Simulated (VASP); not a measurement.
Here is a VASP 6.6.1 calculation.

The input INCAR:

```
ALGO = Normal
EDIFF = 1E-6
ENCUT = 520
GGA = PE
ISIF = 2
ISMEAR = -1
ISPIN = 2
IVDW = 12
LASPH = T
LCHARG = F
LORBIT = 11
LREAL = Auto
LWAVE = F
MAGMOM = 0 0 0 0 0 0 0 0 0 0 0 0 0 0 0 0 0 0 1
NBANDS = 56
NELM = 150
PREC = Accurate
SIGMA = 0.02
```

KPOINTS

```
k-points
0
Gamma
  2 2 1
```

POSCAR

```
HC18
1.0
    7.3980000000      0.0000000000      0.0000000000
   -3.6990000000      6.4068560000      0.0000000000
    0.0000000000      0.0000000000     11.0000000000
C H
18 1
Direct
   -0.0008529622      0.0004838567      0.0809727273
    0.2092572733      0.1140809158      0.0672272727
   -0.0164014128      0.3277270474      0.0723090909
    0.2183626443      0.4429161511      0.1143454545
   -0.0045081729      0.6613540245      0.1079818182
    0.2249440801      0.7931971625      0.1036818182
    0.3324218013      0.0093961843      0.0836272727
    0.5590685236      0.1168123648      0.0828181818
    0.3311726017      0.3328777797      0.0769818182
    0.5461994934      0.4423854696      0.0839000000
    0.3315644457      0.6837831223      0.1063363636
    0.5623196066      0.7933064205      0.0982272727
    0.6784369180      0.0054004648      0.0712727273
    0.8780123448      0.0958192287      0.0652181818
    0.6624976491      0.3245897832      0.0746090909
    0.8820831075      0.4317250146      0.0920818182
    0.6702421912      0.6723578616      0.1070454545
    0.8777505355      0.7737492461      0.0984181818
    0.1832628997      0.4068610251      0.2063363636
```

Potentials or basis: VASP PAW PBE potentials, release 64 (C, H).

Launch:

```sh
$ cat potpaw_PBE.64/C/POTCAR potpaw_PBE.64/H/POTCAR > POTCAR
$ mpirun -np 1 vasp_std > vasp.out
```

**Question.** What does it give for the net moment?

**Answer.** 1.00 μB per cell.

**Question.** What does it give for the largest force?

**Answer.** 7.819 eV/Å.

Forces in eV/Å, atoms in the order of the input:
```
C   -2.014 -2.774 -0.307
C    4.998  0.063  1.210
C    3.958 -1.137  0.596
C   -1.735  0.758 -2.194
C   -0.767  1.534 -0.892
C   -1.528 -2.707 -0.395
C   -0.344  0.484 -0.185
C   -0.539 -3.107 -1.616
C   -0.630  1.388  0.108
C    2.184  0.071  0.420
C    3.698 -0.438 -0.339
C   -1.129 -3.890 -0.045
C   -7.137 -2.621  1.824
C    3.856  6.501  0.014
C   -2.212  4.189  1.180
C   -1.519  2.800 -0.810
C   -4.580 -2.218 -1.467
C    5.302  1.417  0.334
H    0.139 -0.316  2.565
```

Caveat: the k points lie up to 0.49 Å⁻¹ apart; the atoms stand as in a frame of molecular dynamics; there is no dipole correction, which matters where the two faces differ.

The PBE+D3(BJ) single point behind this (19 atoms in its input) took 9.6 min (wall time) on one MPI rank of Intel Xeon (Emerald Rapids). The host was shared with other jobs.
